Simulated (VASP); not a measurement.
# HfS2 in VASP: single point with LDA

Aim: the single point of HfS2 with LDA.

Everything below comes from runs of VASP 6.6.1. Logs are shortened: lines on timing, memory, paths and dates and some standing lists are left out, and cuts for length are marked.

## 1. The cell of the first run

The cell holds a slab with vacuum, 3 atoms: a = 3.516 Å, b = 3.516 Å, c = 24.500 Å, α = 90.00°, β = 90.00°, γ = 120.00°.

## 2. Single point, LDA

The input, INCAR:

```
PREC = Accurate
ENCUT = 400
EDIFF = 1E-6
ISMEAR = 0
SIGMA = 0.04
LREAL = F
LASPH = T
NELM = 120
ALGO = Normal
ISIF = 2
LWAVE = F
LCHARG = F
LDIPOL = T
IDIPOL = 3
DIPOL = 0.5 0.5 0.638
GGA = CA
NBANDS = 18
GGA_COMPAT = F
NELMDL = -8
```

The input, KPOINTS:

```
regular mesh
0
Gamma
  12 12 1
```

The input, POSCAR:

```
HfS2
1.0
    3.5159160214      0.0000000000      0.0000000000
   -1.7579580107      3.0448725921      0.0000000000
    0.0000000000      0.0000000000     24.5000000000
S Hf
2 1
Direct
    0.3333333333      0.6666666667      0.5776680196
    0.0000000000      0.0000000000      0.6972193361
    0.6666666667      0.3333333333      0.6376778433
```

Potentials or basis: VASP PAW LDA potentials, release 64 (S, Hf_pv).

On the command line:

```bash
$ cat potpaw_LDA.64/S/POTCAR potpaw_LDA.64/Hf_pv/POTCAR > POTCAR
$ mpirun -np 1 vasp_std > vasp.out
```

OUTCAR:

```text
PREC = Accurate
   ENCUT = 400
   EDIFF = 1E-6
   ISMEAR = 0
   LREAL = F
   LASPH = T
   NELM = 120
   ISIF = 2
   GGA = CA
   NELMDL = -8

 ion  position               nearest neighbor table
   1  0.333  0.667  0.578-   3 2.51   3 2.51   3 2.51
   2  0.000  0.000  0.697-   3 2.50   3 2.50   3 2.50
   3  0.667  0.333  0.638-   2 2.50   2 2.50   2 2.50   1 2.51   1 2.51   1 2.51

  LATTYP: Found a hexagonal cell.
 ALAT       =     3.5159160214
 C/A-ratio  =     6.9683120561

  Lattice vectors:

 A1 = (   3.5159160214,   0.0000000000,   0.0000000000)
 A2 = (  -1.7579580107,   3.0448725921,   0.0000000000)
 A3 = (   0.0000000000,   0.0000000000,  24.5000000000)

Analysis of symmetry for initial positions (statically):
=====================================================================
 Subroutine PRICEL returns:
 Original cell was already a primitive cell.

 Routine SETGRP: Setting up the symmetry group for a
 hexagonal supercell.

 Subroutine GETGRP returns: Found  6 space group operations
 (whereof  6 operations were pure point group operations)
 out of a pool of 24 trial point group operations.

The static configuration has the point symmetry C_3v.

Analysis of symmetry for dynamics (positions and initial velocities):
=====================================================================
 Subroutine PRICEL returns:
 Original cell was already a primitive cell.

 Routine SETGRP: Setting up the symmetry group for a
 hexagonal supercell.

 Subroutine GETGRP returns: Found  6 space group operations
 (whereof  6 operations were pure point group operations)
 out of a pool of 24 trial point group operations.

The dynamic configuration has the point symmetry C_3v.

 Subroutine INISYM returns: Found  6 space group operations
 (whereof  6 operations are pure point group operations),
 and found     1 'primitive' translations

----------------------------------------------------------------------------------------

                                     Primitive cell

  volume of cell :     262.2852

  direct lattice vectors                    reciprocal lattice vectors
     3.515916021  0.000000000  0.000000000     0.284420900  0.164210483  0.000000000
    -1.757958011  3.044872592  0.000000000     0.000000000  0.328420967  0.000000000
     0.000000000  0.000000000 24.500000000     0.000000000  0.000000000  0.040816327

  length of vectors
     3.515916021  3.515916021 24.500000000     0.328420967  0.328420967  0.040816327

  position of ions in fractional coordinates (direct lattice)
     0.333333333  0.666666667  0.577668020
     0.000000000  0.000000000  0.697219336
     0.666666667  0.333333333  0.637677843

  ion indices of the primitive-cell ions
   primitive index   ion index
                 1           1
                 2           2
                 3           3

----------------------------------------------------------------------------------------

 KPOINTS: regular mesh

Automatic generation of k-mesh.
 Grid dimensions read from file:
 generate k-points for:   12   12    1

 Generating k-lattice:

  Cartesian coordinates                     Fractional coordinates (reciprocal lattice)
     0.023701742  0.013684207  0.000000000     0.083333333  0.000000000  0.000000000
     0.000000000  0.027368414  0.000000000     0.000000000  0.083333333  0.000000000
     0.000000000  0.000000000  0.040816327     0.000000000  0.000000000  1.000000000

  Length of vectors
     0.027368414  0.027368414  0.040816327

  Shift w.r.t. Gamma in fractional coordinates (k-lattice)
     0.000000000  0.000000000  0.000000000

 Subroutine IBZKPT returns following result:
 ===========================================

 Found     19 irreducible k-points:

 Following reciprocal coordinates:
            Coordinates               Weight
  0.000000  0.000000  0.000000      1.000000
  0.083333 -0.000000  0.000000      6.000000
  0.166667  0.000000  0.000000      6.000000
  0.250000 -0.000000  0.000000      6.000000
  0.333333  0.000000  0.000000      6.000000
  0.416667  0.000000  0.000000      6.000000
[... 11 lines left out ...]
  0.333333  0.250000  0.000000     12.000000
  0.333333  0.333333  0.000000      2.000000
   k-points           NKPTS =     19   k-points in BZ     NKDIM =     19   number of bands    NBANDS=     18
   number of dos      NEDOS =    301   number of ions     NIONS =      3
   total plane-waves  NPLWV =  92160
   dimension x,y,z NGX =    24 NGY =   24 NGZ =  160
   dimension x,y,z NGXF=    48 NGYF=   48 NGZF=  320
   ions per type =               2   1
   NGX,Y,Z   is equivalent  to a cutoff of  11.35, 11.35, 10.86 a.u.
   NGXF,Y,Z  is equivalent  to a cutoff of  22.70, 22.70, 21.71 a.u.
 SYSTEM =  unknown system
   PREC   = accura    normal or accurate (medium, high low for compatibility)
   ISTART =      0    job   : 0-new  1-cont  2-samecut
   ICHARG =      2    charge: 1-file 2-atom 10-const
   ISPIN  =      1    spin polarized calculation?
   LNONCOLLINEAR =      F non collinear calculations
   LSORBIT =      F    spin-orbit coupling
   LASPH  =      T    aspherical Exc in radial PAW
   ENCUT  =  400.0 eV  29.40 Ry    5.42 a.u.   5.73  5.73 39.95*2*pi/ulx,y,z
   NELM   =    120;   NELMIN=  2; NELMDL= -8     # of ELM steps
   EDIFF  = 0.1E-05   stopping-criterion for ELM
   LREAL  =      F    real-space projection
   EDIFFG = 0.1E-04   stopping-criterion for IOM
   NSW    =      0    number of steps for IOM
   IBRION =     -1    ionic relax: 0-MD 1-quasi-New 2-CG
   NFREE  =      0    steps in history (QN), initial steepest desc. (CG)
   ISIF   =      2    stress and relaxation
   ISYM   =      2    0-nonsym 1-usesym 2-fastsym
   POTIM  = 0.5000    time-step for ionic-motion
   TEBEG  =    0.0;   TEEND  =   0.0 temperature during run
   PSTRESS=    0.0 pullay stress
   NELECT =      22.0000    total number of electrons
   NUPDOWN=      -1.0000    fix difference up-down
   EMIN   =  10.00;   EMAX   =-10.00  energy-range for DOS
   EFERMI =   0.00;   METHOD = LEGACY
   ISMEAR =     0;   SIGMA  =   0.04  broadening in eV -4-tet -1-fermi 0-gaus
   EFERMI_NEDOS =   21; number of points for ismear=-14 and -15
   IALGO  =     38    algorithm
   IMIX   =      4    mixing-type and parameters
     AMIX     =   0.40;   BMIX     =  1.00
     AMIX_MAG =   1.60;   BMIX_MAG =  1.00
  volume/ion in A,a.u.               =      87.43       590.00
  Fermi-wavevector in a.u.,A,eV,Ry     =   0.716624  1.354222  6.987265  0.513550
  Thomas-Fermi vector in A             =   1.805093
   LORBIT       =      0    0 simple, 1 ext, 2 COOP (PROOUT), +10 PAW based schemes
   GGA     = CA    functional components
   LHFCALC =     F    Hartree Fock is set to
   AEXX    =    0.0000 exact exchange contribution
   IVDW    =     0    specifies the selected vdW correction
   LEPSILON=     F    determine dielectric tensor
   LRPA    =     F    only Hartree local field effects (RPA)
 non-spin polarized calculation
 Gauss-broadening in eV      SIGMA  =   0.04
  energy-cutoff  :      400.00
  volume of cell :      262.29
 maximum number of plane-waves:      4808
 NGX is ok and might be reduce to    24
   NGX = 11   NGY = 11   NGZ = 79

 number of electron      22.0000002 magnetization

 dipolmoment           0.000000      0.000000     -0.002267 electrons x Angstroem

 Free energy of the ion-electron system (eV)
  ---------------------------------------------------
  ext. energy  EPLUGINS =         0.00000000
  ---------------------------------------------------
  free energy    TOTEN  =       -24.72679646 eV

  energy without entropy =      -24.72679646  energy(sigma->0) =      -24.72679646

 E-fermi :  -3.6098     XC(G=0):  -2.8599

 val. band max:       -3.8718381639   @ k =   0.0000   0.0000   0.0000
 cond. band min:      -3.0708460818   @ k =   0.5000  -0.0000   0.0000
 fundamental gap:      0.8009920820
 Fermi energy:        -3.6097918684

 k-point     1 :       0.0000    0.0000    0.0000
  band No.  band energies     occupation
      1     -34.3225      2.00000
      2     -34.1817      2.00000
      3     -34.1817      2.00000
      4     -17.0940      2.00000
      5     -15.5792      2.00000
      6      -8.4704      2.00000
[... 10 lines left out ...]
     17       1.8186      0.00000
     18       1.9672      0.00000

 k-point     2 :       0.0833   -0.0000    0.0000
  band No.  band energies     occupation
      1     -34.3186      2.00000
      2     -34.2012      2.00000
      3     -34.1860      2.00000
      4     -17.0003      2.00000
      5     -15.5821      2.00000
      6      -8.3650      2.00000
[... 10 lines left out ...]
     17       1.7780      0.00000
     18       2.1665      0.00000

 k-point     3 :       0.1667    0.0000    0.0000
  band No.  band energies     occupation
      1     -34.3081      2.00000
      2     -34.2538      2.00000
      3     -34.1978      2.00000
      4     -16.7370      2.00000
      5     -15.5888      2.00000
      6      -8.0772      2.00000
[... 10 lines left out ...]
     17       2.2866      0.00000
     18       2.6250      0.00000

 k-point     4 :       0.2500   -0.0000    0.0000
  band No.  band energies     occupation
      1     -34.3255      2.00000
      2     -34.2929      2.00000
      3     -34.2138      2.00000
      4     -16.3622      2.00000
      5     -15.5864      2.00000
      6      -7.8585      2.00000
[... 270 lines left out ...]
      4     -15.5590      2.00000
      5     -15.5093      2.00000
      6      -8.2258      2.00000
[... 10 lines left out ...]
     17       3.9556      0.00000
     18       4.1873      0.00000

 k-point    18 :       0.3333    0.2500    0.0000
  band No.  band energies     occupation
      1     -34.4120      2.00000
      2     -34.3303      2.00000
      3     -34.2590      2.00000
      4     -15.5348      2.00000
      5     -15.3490      2.00000
      6      -8.3265      2.00000
[... 10 lines left out ...]
     17       3.9940      0.00000
     18       4.3756      0.00000

 k-point    19 :       0.3333    0.3333    0.0000
  band No.  band energies     occupation
      1     -34.3774      2.00000
      2     -34.3765      2.00000
      3     -34.2572      2.00000
      4     -15.4321      2.00000
      5     -15.3872      2.00000
      6      -7.9375      2.00000
[... 10 lines left out ...]
     17       4.0120      0.00000
     18       5.1370      0.00000

------------------------ aborting loop because EDIFF is reached ----------------------------------------

 vacuum level on the upper side and lower side of the slab       (xc-potential included)        -0.034         0.004

  FORCE on cell =-STRESS in cart. coord.  units (eV):
  Direction    XX          YY          ZZ          XY          YZ          ZX
  --------------------------------------------------------------------------------------
  -------------------------------------------------------------------------------------
  Total        0.7930976      0.7930976     -0.2795372      0.0000000     -0.0000000     -0.0000000
  in kB        4.8446625      4.8446625     -1.7075623      0.0000000     -0.0000000     -0.0000000
  external PRESSURE =       2.6605875 kB  Pullay stress =       0.0000000 kB

 VOLUME and BASIS-vectors are now :
 -----------------------------------------------------------------------------
  energy-cutoff  :      400.00
  volume of cell :      262.29
      direct lattice vectors                 reciprocal lattice vectors
     3.515916021  0.000000000  0.000000000     0.284420900  0.164210483  0.000000000
    -1.757958011  3.044872592  0.000000000     0.000000000  0.328420967  0.000000000
     0.000000000  0.000000000 24.500000000     0.000000000  0.000000000  0.040816327

 POSITION                                       TOTAL-FORCE (eV/Angst)
 -----------------------------------------------------------------------------------
     -0.00000      2.02992     14.15287        -0.000000      0.000000      0.142111
      0.00000      0.00000     17.08187         0.000000     -0.000000     -0.031318
      1.75796      1.01496     15.62311         0.000000      0.000000     -0.110793
 -----------------------------------------------------------------------------------
    total drift:                                0.000000     -0.000000      0.000014

  FREE ENERGIE OF THE ION-ELECTRON SYSTEM (eV)
  ---------------------------------------------------
  free  energy   TOTEN  =       -24.7267964601 eV

  energy  without entropy=      -24.7267964601  energy(sigma->0) =      -24.72679646

 vacuum level on the upper side and lower side of the slab         2.332         2.371
```

Run time: 2.3 min. Hardware: 1 thread of Intel Xeon 8259CL, shared host; peak memory 0.25 GiB.

Results:

```yaml
Free_energy: -24.7268 eV
Largest_force: 0.142 eV/Å
Band_gap_on_the_k_mesh: 0.80 eV (least direct gap 1.86 eV)
```

Forces on the atoms (eV/Å):
```
S    0.000  0.000  0.142
S    0.000  0.000 -0.031
Hf   0.000  0.000 -0.111
```

Caveat: spin-orbit coupling is left out, which moves the levels of the heavy elements.
